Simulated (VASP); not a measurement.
Here is a VASP 6.6.1 calculation.

Contents of INCAR:

```
PREC = Accurate
ENCUT = 520
EDIFF = 1E-6
ISMEAR = 0
SIGMA = 0.01
LREAL = False
LASPH = True
NELM = 100
ALGO = Normal
ISIF = 2
LWAVE = False
LCHARG = False
LDIPOL = True
IDIPOL = 3
DIPOL = 0.5 0.5 0.319
GGA = CA
NBANDS = 20
```

Contents of KPOINTS:

```
regular mesh
0
Gamma
  12 12 1
```

Contents of POSCAR:

```
CdF2
1.0
    3.5041806300      0.0000000000      0.0000000000
   -1.7520903150      3.0347094450      0.0000000000
    0.0000000000      0.0000000000     28.2548392816
Cd F
1 2
Direct
    0.0000000000      0.0000000000      0.3185295061
    0.3333333333      0.6666666667      0.3531646057
    0.6666666667      0.3333333333      0.2838944065
```

Potentials or basis: VASP PAW LDA potentials, release 64 (Cd, F).

The run is started by

```sh
$ cat potpaw_LDA.64/Cd/POTCAR potpaw_LDA.64/F/POTCAR > POTCAR
$ mpirun -np 1 vasp_std > vasp.out
```

Q: What does it give for the band gap on the k mesh?

A: 3.73 eV.

Q: What does it give for the largest force?

A: 0.223 eV/Å.

Forces on the atoms (eV/Å):
```
Cd   0.000  0.000  0.000
F    0.000  0.000 -0.223
F    0.000  0.000  0.223
```

Timing: a run of the LDA single point behind this (3 atoms in its input) needed 76 s on one MPI rank of Intel Xeon 6975P-C (Granite Rapids). The host was shared, so the time is rough.
